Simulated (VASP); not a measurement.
AgI: single point with PBE

The system is AgI.

```
Ag I
1.0
     4.59000    0.00000    0.00000
    -2.29500    3.97506    0.00000
     0.00000    0.00000    7.52000
Ag I
2 2
Direct
  0.66667 0.33333 0.63000
  0.33333 0.66667 0.13000
  0.66667 0.33333 0.00000
  0.33333 0.66667 0.50000
```

- Program: VASP 6.6.1
- Task: single point
- Functional: PBE
- Potentials or basis: VASP PAW PBE potentials, release 64 (Ag, I)
- Cutoff: 500 eV
- k mesh: 5 × 5 × 3
- Occupations: gaussian, width 0.01 eV
- Spin: no spin polarisation
- Dipole correction: no
- Further INCAR settings: ALGO = Normal; EDIFF = 1e-06; NBANDS = 26

```
Pressure               : 1.8 GPa
Largest force          : 0.079 eV/Å
Band gap on the k mesh : 1.38 eV
```

Forces on the atoms (eV/Å):
```
Ag   0.000  0.000 -0.079
Ag   0.000  0.000 -0.079
I    0.000  0.000  0.079
I    0.000  0.000  0.079
```

Stress tensor (GPa, compression positive):
```
1.59 0.00 0.00
0.00 1.59 0.00
0.00 0.00 2.18
```

Levels at points of the mesh, in eV from the valence-band top:
```tsv
k point	band 16	band 17	band 18	band 19	band 20	band 21
(0.00, 0.00, 0.00)	-0.03	0.00	0.00	1.38	2.70	5.77
```

Wall time 31 s on 1 thread of AMD EPYC 7R43 64-Core Processor (Zen 3), with other jobs on the host, peak memory 0.22 GiB.

Caveat: spin-orbit coupling is left out, which moves the levels of the heavy elements.
